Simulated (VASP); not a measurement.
Input of a VASP 6.6.1 run:

File INCAR:

```
ALGO = Normal ; DIPOL = 0.5 0.5 0.235
EDIFF = 1E-6 ; ENCUT = 520
GGA = PE ; GGA_COMPAT = F
IDIPOL = 3 ; ISIF = 2
ISMEAR = 0 ; IVDW = 12
LASPH = T ; LCHARG = T
LDIPOL = T ; LELF = T
LREAL = F ; LVACPOTAV = T
LVHAR = T ; LWAVE = F
NBANDS = 16 ; NELM = 120
NELMDL = -8 ; PREC = Accurate
SIGMA = 0.05
```

File KPOINTS:

```
k-points
0
Gamma
  9 9 1
```

Contents of POSCAR:

```
GaN
1.0
    3.2065728721      0.0000000000      0.0000000000
   -1.6032864360      2.7769735663      0.0000000000
    0.0000000000      0.0000000000     17.0000000000
Ga N
1 1
Direct
    0.3333333333      0.6666666667      0.2352941176
    0.6666666667      0.3333333333      0.2352941176
```

Potentials or basis: VASP PAW PBE potentials, release 64 (Ga_d, N).

Run with:

```console
$ cat potpaw_PBE.64/Ga_d/POTCAR potpaw_PBE.64/N/POTCAR > POTCAR
$ mpirun -np 1 vasp_std > vasp.out
```

**Question.** Estimate the band gap on the k mesh.

**Answer.** 2.19 eV (least direct gap 2.48 eV).

**Question.** Predict the dispersion energy per atom.

**Answer.** -0.089 eV.

Timing: the PBE+D3(BJ) single point behind this (2 atoms in its input) needed 62 s of wall time on one MPI rank of Intel Xeon (Emerald Rapids). The host was shared with other jobs.
